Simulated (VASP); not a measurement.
# Ni (Fd-3m) in VASP: a series of runs, part 2 of 2

VASP 6.6.1. The steps go on from the part before.

### Step 3. Single point, PBE (volume scaled by 0.88)

Contents of INCAR:

```
SYSTEM = Ni
PREC = Accurate
ENCUT = 520
EDIFF = 1E-6
ISMEAR = -1
SIGMA = 0.1
LREAL = .False.
LASPH = .True.
NELM = 60
ALGO = Normal
ISIF = 2
LWAVE = .False.
LCHARG = .False.
GGA = PE
NBANDS = 17
```

Contents of KPOINTS:

```
Automatic mesh
0
Gamma
  12 12 12
  0 0 0
```

Contents of POSCAR:

```
Ni
1.0
    0.0000000000      2.4421748316      2.4421748316
    2.4421748316      0.0000000000      2.4421748316
    2.4421748316      2.4421748316      0.0000000000
Ni
2
Direct
    0.1250000000      0.1250000000      0.1250000000
    0.8750000000      0.8750000000      0.8750000000
```

Potentials or basis: VASP PAW PBE potentials, release 64 (Ni).

Launch:

```console
$ cat potpaw_PBE.64/Ni/POTCAR > POTCAR
$ mpirun -np 1 vasp_std > vasp.out
```

OUTCAR:

```text
SYSTEM = Ni
   PREC = Accurate
   ENCUT = 520
   EDIFF = 1E-6
   ISMEAR = -1
   LREAL = .False.
   LASPH = .True.
   NELM = 60
   ISIF = 2
   GGA = PE

 ion  position               nearest neighbor table
   1  0.125  0.125  0.125-   2 2.11   2 2.11   2 2.11   2 2.11
   2  0.875  0.875  0.875-   1 2.11   1 2.11   1 2.11   1 2.11

  LATTYP: Found a face centered cubic cell.
 ALAT       =     4.8843496632

  Lattice vectors:

 A1 = (   0.0000000000,   2.4421748316,   2.4421748316)
 A2 = (   2.4421748316,   0.0000000000,   2.4421748316)
 A3 = (   2.4421748316,   2.4421748316,   0.0000000000)

Analysis of symmetry for initial positions (statically):
=====================================================================
 Subroutine PRICEL returns:
 Original cell was already a primitive cell.

 Routine SETGRP: Setting up the symmetry group for a
 face centered cubic supercell.

 Subroutine GETGRP returns: Found 48 space group operations
 (whereof 12 operations were pure point group operations)
 out of a pool of 48 trial point group operations.

[... 157 lines left out ...]
  ---------------------------------------------------
  ext. energy  EPLUGINS =         0.00000000
  ---------------------------------------------------
  free energy    TOTEN  =        -8.31678494 eV

  energy without entropy =       -8.11984119  energy(sigma->0) =       -8.21831306

 E-fermi :   5.8683     XC(G=0): -11.3193

 val. band max:        5.8649355572   @ k =  -0.3333   0.1667   0.0000
 cond. band min:       5.8722319044   @ k =  -0.4167   0.4167   0.0833
 fundamental gap:      0.0072963472
 Fermi energy:         5.8683144671

 k-point     1 :       0.0000    0.0000    0.0000
  band No.  band energies     occupation
      1      -1.2070      2.00000
      2       2.7947      2.00000
      3       2.7947      2.00000
      4       2.9013      2.00000
      5       2.9013      2.00000
      6       2.9013      2.00000
[... 457 lines left out ...]
      4       2.8520      2.00000
      5       3.2601      2.00000
      6       3.3849      2.00000
[... 9 lines left out ...]
     16      21.4319      0.00000
     17      22.4861      0.00000

 [... further k-points ...]
[... 5 lines left out ...]
  --------------------------------------------------------------------------------------
  -------------------------------------------------------------------------------------
  Total        2.7911483      2.7911483      2.7911483      0.0000000      0.0000000      0.0000000
  in kB      153.5087864    153.5087864    153.5087864      0.0000000      0.0000000      0.0000000
  external PRESSURE =     153.5087864 kB  Pullay stress =       0.0000000 kB

 VOLUME and BASIS-vectors are now :
 -----------------------------------------------------------------------------
  energy-cutoff  :      520.00
  volume of cell :       29.13
      direct lattice vectors                 reciprocal lattice vectors
     0.000000000  2.442174832  2.442174832    -0.204735547  0.204735547  0.204735547
     2.442174832  0.000000000  2.442174832     0.204735547 -0.204735547  0.204735547
     2.442174832  2.442174832  0.000000000     0.204735547  0.204735547 -0.204735547

 POSITION                                       TOTAL-FORCE (eV/Angst)
 -----------------------------------------------------------------------------------
      0.61054      0.61054      0.61054         0.000000      0.000000      0.000000
      4.27381      4.27381      4.27381        -0.000000     -0.000000     -0.000000
 -----------------------------------------------------------------------------------
    total drift:                                0.000000      0.000000     -0.000000

  FREE ENERGIE OF THE ION-ELECTRON SYSTEM (eV)
  ---------------------------------------------------
  free  energy   TOTEN  =        -8.3167849371 eV

  energy  without entropy=       -8.1198411910  energy(sigma->0) =       -8.21831306
```

OSZICAR:

```text
N       E                     dE             d eps       ncg     rms          rms(c)
DAV:   1     0.948323250047E+02    0.94832E+02   -0.95762E+03  2464   0.159E+03
DAV:   2    -0.618887117366E+01   -0.10102E+03   -0.94533E+02  2448   0.248E+02
DAV:   3    -0.967337900403E+01   -0.34845E+01   -0.34167E+01  2696   0.622E+01
DAV:   4    -0.971442218080E+01   -0.41043E-01   -0.41028E-01  3058   0.599E+00
DAV:   5    -0.971528921337E+01   -0.86703E-03   -0.86699E-03  2824   0.791E-01    0.118E+01
DAV:   6    -0.928978511117E+01    0.42550E+00   -0.13109E+01  2832   0.648E+01    0.101E+01
DAV:   7    -0.834162266781E+01    0.94816E+00   -0.44289E+00  2838   0.316E+01    0.247E+00
DAV:   8    -0.831973167989E+01    0.21891E-01   -0.27946E-02  3187   0.163E+00    0.747E-01
DAV:   9    -0.831685485582E+01    0.28768E-02   -0.46469E-03  3511   0.930E-01    0.177E-01
DAV:  10    -0.831678808657E+01    0.66769E-04   -0.30687E-04  2883   0.228E-01    0.288E-02
DAV:  11    -0.831678538247E+01    0.27041E-05   -0.48444E-06  2870   0.196E-02    0.433E-03
DAV:  12    -0.831678493709E+01    0.44538E-06   -0.22758E-07  1377   0.696E-03
   1 F= -.83167849E+01 E0= -.82183131E+01  d E =-.196944E+00
```

stdout:

```text
POSCAR found type information on POSCAR Ni
 POSCAR found :  1 types and       2 ions
 scaLAPACK will be used
 LDA part: xc-table for (Slater+PW92), standard interpolation
 POSCAR, INCAR and KPOINTS ok, starting setup
 FFT: planning ... GRIDC
 FFT: planning ... GRID_SOFT
 FFT: planning ... GRID
 WAVECAR not read
 entering main loop
```

Wall time 33 s (1 thread of Intel Xeon Platinum 8259CL at 2.50GHz (Skylake/Cascade Lake), shared host); peak memory 0.17 GiB.

What came out:

```
Free energy            : -8.3168 eV
Pressure               : 15.4 GPa
Band gap on the k mesh : zero (band 10 reaches 5.96 eV, above the bottom of band 11 at 5.61 eV)
```

Caveat: the run has no spin polarisation.

### Step 4. Single point, PBE (volume scaled by 0.92)

Contents of INCAR:

```
PREC     = Accurate       # precision mode
ENCUT    = 520            # plane-wave cutoff, eV
EDIFF    = 1E-7           # SCF threshold, eV
ISMEAR   = -1             # smearing method
SIGMA    = 0.1            # smearing width, eV
LREAL    = F              # projectors in reciprocal space
LASPH    = T              # aspherical terms in the spheres
NELM     = 80             # most SCF steps
ALGO     = Normal         # electronic algorithm
ISIF     = 2              # what is computed and relaxed
LWAVE    = F              # write WAVECAR
LCHARG   = F              # write CHGCAR
GGA      = PE             # functional
NBANDS   = 17             # bands
```

Contents of KPOINTS:

```
Automatic mesh
0
Gamma
  12 12 12
```

Contents of POSCAR:

```
Ni
1.0
    0.0000000000      2.4786305769      2.4786305769
    2.4786305769      0.0000000000      2.4786305769
    2.4786305769      2.4786305769      0.0000000000
Ni
2
Direct
    0.1250000000      0.1250000000      0.1250000000
    0.8750000000      0.8750000000      0.8750000000
```

Launch:

```console
$ cat potpaw_PBE.64/Ni/POTCAR > POTCAR
$ mpirun -np 1 vasp_std > vasp.out
```

Run time: 32 s. Hardware: 1 thread of Intel Xeon Platinum 8259CL at 2.50GHz (Skylake/Cascade Lake), shared host; peak memory 0.17 GiB.

It converged, with:

| Quantity | Value |
| --- | --- |
| Free energy | -8.4165 eV |
| Pressure | 9.0 GPa |
| Band gap on the k mesh | zero (band 10 reaches 5.46 eV, above the bottom of band 11 at 5.13 eV) |

Levels at points of the mesh, in eV from the Fermi level:
```tsv
k point	band 6	band 7	band 8	band 9	band 10	band 11	band 12	band 13	band 14	band 15
(0.00, 0.00, 0.00)	-2.80	-1.19	-1.19	-1.19	-0.08	-0.08	12.66	12.66	12.66	13.13
(0.50, 0.00, 0.00)	-2.76	-1.49	-0.82	-0.82	-0.24	-0.24	1.01	9.24	9.24	12.69
(0.50, 0.50, 0.00)	-2.15	-1.43	-1.43	-0.10	-0.10	1.47	1.47	4.76	4.76	10.01
```

Caveat: the run has no spin polarisation.

### Step 5. The runs side by side

| cell | k mesh | gap on the mesh (eV) | pressure (GPa) |
| --- | --- | --- | --- |
| a = 3.604 Å, angles 60.0°, 2 atoms | 11 × 11 × 11 | none | 0.0 |
| a = 3.454 Å, angles 60.0°, 2 atoms | 12 × 12 × 12 | none | 15.4 |
| a = 3.505 Å, angles 60.0°, 2 atoms | 12 × 12 × 12 | none | 9.0 |

Alike in all rows: task single point; level PBE; potentials or basis VASP PAW PBE potentials, release 64 (Ni); no spin polarisation; cutoff (eV) 520; smearing fermi-dirac 0.1 eV.

Caveats: the run has no spin polarisation.

Absolute energies hang on the potentials; compare differences alone.
